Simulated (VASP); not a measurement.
Runs of VASP 6.6.1 on Al2InN3. The structure is that of space group Cmc2_1 (No. 36), or close to it. The cells are those of the table. 

```csv
cell,gap on the mesh (eV),pressure (GPa),largest force (eV/Å)
"a = 5.775, b = 5.775, c = 5.414 Å, angles 90.0, 90.0, 57.2°, 12 atoms",1.85,(a),0.52
"a = 5.479, b = 5.479, c = 5.166 Å, angles 90.0, 90.0, 55.9°, 12 atoms",2.69,29.6,1.80
"a = 5.424, b = 5.424, c = 4.986 Å, angles 90.0, 90.0, 61.1°, 12 atoms",2.87,28.2,0.51
"a = 5.448, b = 5.448, c = 5.075 Å, angles 90.0, 90.0, 58.5°, 12 atoms",(c),28.2,0.56
"a = 5.723, b = 5.723, c = 5.224 Å, angles 90.0, 90.0, 62.5°, 12 atoms",(b),-5.8,0.43
```

Alike in all rows: task single point; level PBE; potentials or basis VASP PAW PBE potentials, release 64 (Al, In_d, N); no spin polarisation; k mesh 6 × 6 × 6; cutoff (eV) 520; smearing gaussian 0.05 eV.

**Question.** Estimate the missing entries.

**Answer.** (a) -5.7; (b) 1.88; (c) 2.88.

Caveats: spin-orbit coupling is left out, which moves the levels of the heavy elements; the stress differs along the axes, from -11 to 4 GPa (at least some runs); the stress differs along the axes, from 16 to 52 GPa (at least some runs); forces of over 1 eV/Å act on the atoms, so gaps and moduli don't describe the material at rest (at least some runs); the stress differs along the axes, from 21 to 32 GPa (at least some runs); the stress differs along the axes, from 23 to 36 GPa (at least some runs); the stress differs along the axes, from -15 to -1 GPa (at least some runs).

A k mesh can miss the band edges, and the runs leave out spin-orbit coupling on In.

Timing: 5 timed runs behind this (PBE single point; inputs of 12 atoms) needed 4.3 to 8.9 min of wall time each (median 6.6 min), on one MPI rank of Intel Xeon 8481C. Launch command: `mpirun -np 1 vasp_std > vasp.out`. The hosts were shared with other jobs, which can slow a run.
